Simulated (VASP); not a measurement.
Write the native input for VASP 6.6.1 that does the following.

```
Task                   : single point
Functional             : LDA
Potentials or basis    : VASP PAW LDA potentials, release 64 (Sb_d_GW, Mn_sv)
Cutoff                 : 680 eV
k mesh                 : 7 × 7 × 5
Occupations            : fermi-dirac, width 0.05 eV
Spin                   : collinear spin, ferromagnetic start
Starting moments       : [0.0, 0.0, 4.0, 4.0] μB
Dipole correction      : no
Further INCAR settings : ALGO = Normal; EDIFF = 1e-06; NBANDS = 42
```

The structure of MnSb lies in POSCAR:

```
MnSb
1.0
    4.1500000000      0.0000000000      0.0000000000
   -2.0750000000      3.5940054257      0.0000000000
    0.0000000000      0.0000000000      5.7800000000
Sb Mn
2 2
Direct
    0.6666666667      0.3333333333      0.7500000000
    0.3333333333      0.6666666667      0.2500000000
    0.0000000000      0.0000000000      0.5000000000
    0.0000000000      0.0000000000      0.0000000000
```

These files were run (other wordings do the same):

INCAR

```
  ALGO = Normal
  EDIFF = 1E-6
  ENCUT = 680
  GGA = CA
  GGA_COMPAT = F
  ISIF = 2
  ISMEAR = -1
  ISPIN = 2
  LASPH = T
  LCHARG = F
  LMAXMIX = 4
  LORBIT = 11
  LREAL = F
  LWAVE = F
  MAGMOM = 0 0 4 4
  NBANDS = 42
  NELM = 200
  PREC = Accurate
  SIGMA = 0.05
```

KPOINTS

```
k-points
0
Gamma
  7 7 5
```

Potentials or basis: VASP PAW LDA potentials, release 64 (Sb_d_GW, Mn_sv).

Launch:

```bash
$ cat potpaw_LDA.64/Sb_d_GW/POTCAR potpaw_LDA.64/Mn_sv/POTCAR > POTCAR
$ mpirun -np 1 vasp_std > vasp.out
```

It gave:

```json
{"Pressure": "-11.4 GPa", "Net moment": "6.40 μB per cell", "Site moments": "Sb -0.11; Mn +3.04 μB", "Valence electrons inside the program's atomic spheres": "Sb 12.77; Mn 12.90"}
```

Caveat: the cell stands under tension; the run started ferromagnetic, and an antiferromagnetic order may lie lower in energy.

Run time: 5.4 min on 1 thread of Intel(R) Xeon(R) Platinum 8488C (Sapphire Rapids), with other jobs on the host, peak memory 0.35 GiB.
